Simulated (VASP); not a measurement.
# GaSbTe2 (I4/mcm) in VASP: single point with PBEsol

Aim: the single point of GaSbTe2 with PBEsol.

Program: VASP 6.6.1. These are calculated values, not measurements. Logs are shortened: lines on timing, memory, paths and dates and some standing lists are left out, and cuts for length are marked.

### 1 The cell of the first run

It takes space group I4/mcm (No. 140, tetragonal). The conventional cell has a = 8.466 Å, b = 8.466 Å, c = 6.895 Å, α = 90.00°, β = 90.00°, γ = 90.00°. Ga (site symmetry -42m) has 4 Te at 2.67 Å and 2 Ga at 3.45 Å within 3.5 Å. Within 3.6 Å of Te (site symmetry m2m) lie 2 Ga at 2.67 Å and 4 Sb at 3.58 Å. Within 4.5 Å of Sb (site symmetry 422) lie 2 Sb at 3.45 Å and 8 Te at 3.58 Å and 4 Ga at 4.23 Å.

### 2 Single point, PBEsol

File INCAR:

```
PREC     = Accurate       # precision mode
ENCUT    = 500            # plane-wave cutoff, eV
EDIFF    = 1E-6           # SCF threshold, eV
ISMEAR   = -1             # smearing method
SIGMA    = 0.013          # smearing width, eV
LREAL    = F              # projectors in reciprocal space
LASPH    = T              # aspherical terms in the spheres
NELM     = 120            # most SCF steps
ALGO     = Normal         # electronic algorithm
ISIF     = 2              # what is computed and relaxed
LWAVE    = F              # write WAVECAR
LCHARG   = F              # write CHGCAR
GGA      = PS             # functional
NBANDS   = 40             # bands
ISYM     = -1           
GGA_COMPAT= F
```

File KPOINTS:

```
explicit points
32
Reciprocal
  0.12500000   0.12500000   0.12500000 2
  0.12500000   0.12500000   0.37500000 2
  0.12500000   0.12500000   0.62500000 2
  0.12500000   0.12500000   0.87500000 2
  0.12500000   0.37500000   0.12500000 2
  0.12500000   0.37500000   0.37500000 2
  0.12500000   0.37500000   0.62500000 2
  0.12500000   0.37500000   0.87500000 2
  0.12500000   0.62500000   0.12500000 2
  0.12500000   0.62500000   0.37500000 2
  0.12500000   0.62500000   0.62500000 2
  0.12500000   0.62500000   0.87500000 2
  0.12500000   0.87500000   0.12500000 2
  0.12500000   0.87500000   0.37500000 2
  0.12500000   0.87500000   0.62500000 2
  0.12500000   0.87500000   0.87500000 2
  0.37500000   0.12500000   0.12500000 2
  0.37500000   0.12500000   0.37500000 2
  0.37500000   0.12500000   0.62500000 2
  0.37500000   0.12500000   0.87500000 2
  0.37500000   0.37500000   0.12500000 2
  0.37500000   0.37500000   0.37500000 2
  0.37500000   0.37500000   0.62500000 2
  0.37500000   0.37500000   0.87500000 2
  0.37500000   0.62500000   0.12500000 2
  0.37500000   0.62500000   0.37500000 2
  0.37500000   0.62500000   0.62500000 2
  0.37500000   0.62500000   0.87500000 2
  0.37500000   0.87500000   0.12500000 2
  0.37500000   0.87500000   0.37500000 2
  0.37500000   0.87500000   0.62500000 2
  0.37500000   0.87500000   0.87500000 2
```

File POSCAR:

```
GaSbTe2
1.0
    0.0000000000      0.0000000000      6.8949340000
    4.2328770000     -4.2328770000      3.4474670000
    4.2328770000      4.2328770000     -3.4474670000
Ga Te Sb
2 4 2
Direct
    0.7500000000      0.5000000000      0.5000000000
    0.2500000000      0.5000000000      0.5000000000
    0.6700000000      0.5000000000      0.8400000000
    0.1700000000      0.1600000000      0.5000000000
    0.3300000000      0.5000000000      0.1600000000
    0.8300000000      0.8400000000      0.5000000000
    0.2500000000      0.0000000000      0.0000000000
    0.7500000000      0.0000000000      0.0000000000
```

Potentials or basis: VASP PAW PBE potentials, release 64 (Ga_d, Te, Sb).

The run is started by

```bash
$ cat potpaw_PBE.64/Ga_d/POTCAR potpaw_PBE.64/Te/POTCAR potpaw_PBE.64/Sb/POTCAR > POTCAR
$ mpirun -np 1 vasp_std > vasp.out
```

OUTCAR:

```text
PREC = Accurate
   ENCUT = 500
   EDIFF = 1E-6
   ISMEAR = -1
   LREAL = F
   LASPH = T
   NELM = 120
   ISIF = 2
   GGA = PS
   ISYM = -1

 ion  position               nearest neighbor table
   1  0.750  0.500  0.500-   3 2.67   4 2.67   5 2.67   6 2.67
   2  0.250  0.500  0.500-   3 2.67   4 2.67   5 2.67   6 2.67
   3  0.670  0.500  0.840-   1 2.67   2 2.67   7 3.58   7 3.58   8 3.58   8 3.58
   4  0.170  0.160  0.500-   1 2.67   2 2.67   8 3.58   7 3.58   7 3.58   8 3.58
   5  0.330  0.500  0.160-   1 2.67   2 2.67   7 3.58   7 3.58   8 3.58   8 3.58
   6  0.830  0.840  0.500-   1 2.67   2 2.67   7 3.58   8 3.58   8 3.58   7 3.58
   7  0.250  0.000  0.000-   8 3.45   8 3.45   5 3.58   6 3.58   4 3.58   6 3.58   3 3.58   5 3.58
                             3 3.58   4 3.58
   8  0.750  0.000  0.000-   7 3.45   7 3.45   4 3.58   5 3.58   6 3.58   5 3.58   6 3.58   3 3.58
                             3 3.58   4 3.58

IMPORTANT INFORMATION: All symmetrisations will be switched off!
NOSYMM: (Re-)initialisation of all symmetry stuff for point group C_1.

----------------------------------------------------------------------------------------

                                     Primitive cell

  volume of cell :     247.0765

  direct lattice vectors                    reciprocal lattice vectors
     0.000000000  0.000000000  6.894934000     0.000000000  0.118122969  0.145034021
     4.232877000 -4.232877000  3.447467000     0.118122969 -0.118122969  0.000000000
     4.232877000  4.232877000 -3.447467000     0.118122969  0.118122969  0.000000000

  length of vectors
     6.894934000  6.907931971  6.907931971     0.187050536  0.167051105  0.167051105

  position of ions in fractional coordinates (direct lattice)
     0.750000000  0.500000000  0.500000000
     0.250000000  0.500000000  0.500000000
     0.670000000  0.500000000  0.840000000
     0.170000000  0.160000000  0.500000000
     0.330000000  0.500000000  0.160000000
     0.830000000  0.840000000  0.500000000
     0.250000000  0.000000000  0.000000000
     0.750000000  0.000000000  0.000000000

  ion indices of the primitive-cell ions
   primitive index   ion index
                 1           1
                 2           2
                 3           3
                 4           4
                 5           5
                 6           6
                 7           7
                 8           8

----------------------------------------------------------------------------------------

 KPOINTS: explicit points

[... 49 lines left out ...]
   EDIFF  = 0.1E-05   stopping-criterion for ELM
   LREAL  =      F    real-space projection
   EDIFFG = 0.1E-04   stopping-criterion for IOM
   NSW    =      0    number of steps for IOM
   IBRION =     -1    ionic relax: 0-MD 1-quasi-New 2-CG
   NFREE  =      0    steps in history (QN), initial steepest desc. (CG)
   ISIF   =      2    stress and relaxation
   ISYM   =     -1    0-nonsym 1-usesym 2-fastsym
   POTIM  = 0.5000    time-step for ionic-motion
   TEBEG  =    0.0;   TEEND  =   0.0 temperature during run
   PSTRESS=    0.0 pullay stress
   NELECT =      60.0000    total number of electrons
   NUPDOWN=      -1.0000    fix difference up-down
   EMIN   =  10.00;   EMAX   =-10.00  energy-range for DOS
   EFERMI =   0.00;   METHOD = LEGACY
   ISMEAR =    -1;   SIGMA  =   0.01  broadening in eV -4-tet -1-fermi 0-gaus
   EFERMI_NEDOS =   21; number of points for ismear=-14 and -15
   IALGO  =     38    algorithm
   IMIX   =      4    mixing-type and parameters
     AMIX     =   0.40;   BMIX     =  1.00
     AMIX_MAG =   1.60;   BMIX_MAG =  1.00
  volume/ion in A,a.u.               =      30.88       208.42
  Fermi-wavevector in a.u.,A,eV,Ry     =   1.021366  1.930102 14.193444  1.043189
  Thomas-Fermi vector in A             =   2.154987
   LORBIT       =      0    0 simple, 1 ext, 2 COOP (PROOUT), +10 PAW based schemes
   GGA     = PS    functional components
   LHFCALC =     F    Hartree Fock is set to
   AEXX    =    0.0000 exact exchange contribution
   IVDW    =     0    specifies the selected vdW correction
   LEPSILON=     F    determine dielectric tensor
   LRPA    =     F    only Hartree local field effects (RPA)
 non-spin polarized calculation
  energy-cutoff  :      500.00
  volume of cell :      247.08
 maximum number of plane-waves:      6298
 NGX is ok and might be reduce to    50

 number of electron      60.0000041 magnetization

 Free energy of the ion-electron system (eV)
  ---------------------------------------------------
  ext. energy  EPLUGINS =         0.00000000
  ---------------------------------------------------
  free energy    TOTEN  =       -29.47756499 eV

  energy without entropy =      -29.47257658  energy(sigma->0) =      -29.47507078

 E-fermi :   5.3911     XC(G=0):  -9.4370

 val. band max:        5.3906169861   @ k =   0.1250   0.3750   0.8750
 cond. band min:       5.4006903950   @ k =   0.3750   0.3750   0.1250
 fundamental gap:      0.0100734089
 Fermi energy:         5.3910616522

 k-point     1 :       0.1250    0.1250    0.1250
  band No.  band energies     occupation
      1      -9.7421      2.00000
      2      -9.7418      2.00000
      3      -9.6944      2.00000
      4      -9.6923      2.00000
      5      -9.6583      2.00000
      6      -9.6564      2.00000
[... 1021 lines left out ...]
     39       9.4901      0.00000
     40       9.8857      0.00000

 [... further k-points ...]
[... 5 lines left out ...]
  --------------------------------------------------------------------------------------
  -------------------------------------------------------------------------------------
  Total       -4.7528351     -4.8987434     -6.4008279      0.0000050     -0.4876527      0.0000060
  in kB      -30.8199496    -31.7660979    -41.5064247      0.0000326     -3.1622037      0.0000390
  external PRESSURE =     -34.6974907 kB  Pullay stress =       0.0000000 kB

 VOLUME and BASIS-vectors are now :
 -----------------------------------------------------------------------------
  energy-cutoff  :      500.00
  volume of cell :      247.08
      direct lattice vectors                 reciprocal lattice vectors
     0.000000000  0.000000000  6.894934000     0.000000000  0.118122969  0.145034021
     4.232877000 -4.232877000  3.447467000     0.118122969 -0.118122969  0.000000000
     4.232877000  4.232877000 -3.447467000     0.118122969  0.118122969  0.000000000

 POSITION                                       TOTAL-FORCE (eV/Angst)
 -----------------------------------------------------------------------------------
      4.23288      0.00000      5.17120         0.015305      0.000012      0.000009
      4.23288      0.00000      1.72373        -0.015318     -0.000013     -0.000007
      5.67206      1.43918      3.44747         0.313252      0.302701      0.022680
      2.79370      1.43918      0.00000        -0.313242      0.302702      0.022689
      2.79370     -1.43918      3.44747        -0.313245     -0.302704     -0.022689
      5.67206     -1.43918      6.89493         0.313249     -0.302701     -0.022681
      0.00000      0.00000      1.72373         0.003297      0.000000     -0.000001
      0.00000      0.00000      5.17120        -0.003297      0.000002     -0.000001
 -----------------------------------------------------------------------------------
    total drift:                               -0.000021     -0.000013      0.000011

  FREE ENERGIE OF THE ION-ELECTRON SYSTEM (eV)
  ---------------------------------------------------
  free  energy   TOTEN  =       -29.4775649918 eV

  energy  without entropy=      -29.4725765751  energy(sigma->0) =      -29.47507078
```

OSZICAR:

```text
N       E                     dE             d eps       ncg     rms          rms(c)
DAV:   1     0.429592742890E+03    0.42959E+03   -0.23443E+04  2576   0.150E+03
DAV:   2     0.288383796180E+02   -0.40075E+03   -0.38575E+03  2864   0.373E+02
DAV:   3    -0.265907853244E+02   -0.55429E+02   -0.52958E+02  3056   0.119E+02
DAV:   4    -0.296689467110E+02   -0.30782E+01   -0.30098E+01  3224   0.290E+01
DAV:   5    -0.297785257675E+02   -0.10958E+00   -0.10943E+00  3376   0.530E+00    0.116E+01
DAV:   6    -0.295035963981E+02    0.27493E+00   -0.52647E-01  3192   0.499E+00    0.678E+00
DAV:   7    -0.294803940449E+02    0.23202E-01   -0.20612E-01  3120   0.264E+00    0.162E+00
DAV:   8    -0.294773436457E+02    0.30504E-02   -0.30704E-02  3024   0.128E+00    0.541E-01
DAV:   9    -0.294776485474E+02   -0.30490E-03   -0.27935E-03  3288   0.256E-01    0.153E-01
DAV:  10    -0.294775680886E+02    0.80459E-04   -0.22583E-04  3376   0.137E-01    0.953E-02
DAV:  11    -0.294775678318E+02    0.25682E-06   -0.85066E-05  2960   0.123E-01    0.331E-02
DAV:  12    -0.294775651990E+02    0.26328E-05   -0.22151E-05  3248   0.641E-02    0.768E-03
DAV:  13    -0.294775649918E+02    0.20720E-06   -0.36842E-06  2376   0.158E-02
   1 F= -.29477565E+02 E0= -.29475071E+02  d E =-.498842E-02
```

stdout:

```text
POSCAR found type information on POSCAR GaTeSb
 POSCAR found :  3 types and       8 ions
 scaLAPACK will be used
 -----------------------------------------------------------------------------
|                                                                             |
|                                                                             |
|     You enforced a specific xc type in the INCAR file but a different       |
|     I HOPE YOU KNOW WHAT YOU ARE DOING!                                     |
|                                                                             |
 -----------------------------------------------------------------------------

 LDA part: xc-table for (Slater+PW92), standard interpolation
 POSCAR, INCAR and KPOINTS ok, starting setup
 FFT: planning ... GRIDC
 FFT: planning ... GRID_SOFT
 FFT: planning ... GRID
 WAVECAR not read
 entering main loop
```

Wall time 12 min (1 thread of Intel Xeon 8259CL, shared host); peak memory 0.5 GiB.

Results:

| Quantity | Value |
| --- | --- |
| Free energy | -29.4776 eV |
| Pressure | -3.5 GPa |
| Largest force | 0.436 eV/Å |
| Band gap on the k mesh | zero (bands 30 and 31 overlap by 1.23 eV) |

Forces on the atoms (eV/Å):
```
Ga   0.015  0.000  0.000
Ga  -0.015  0.000  0.000
Te   0.313  0.303  0.023
Te  -0.313  0.303  0.023
Te  -0.313 -0.303 -0.023
Te   0.313 -0.303 -0.023
Sb   0.003  0.000  0.000
Sb  -0.003  0.000  0.000
```

Levels at points of the mesh, in eV from the Fermi level:
| k point | band 26 | band 27 | band 28 | band 29 | band 30 | band 31 | band 32 | band 33 | band 34 | band 35 |
| --- | --- | --- | --- | --- | --- | --- | --- | --- | --- | --- |
| (0.12, 0.12, 0.12) | -1.67 | -1.51 | -1.07 | -0.01 | 0.51 | 0.72 | 0.81 | 1.57 | 2.26 | 2.36 |

Caveat: the cell stands under tension; the PAW data sets were made with another functional, which shifts forces and pressure a little; spin-orbit coupling is left out, which moves the levels of the heavy elements.
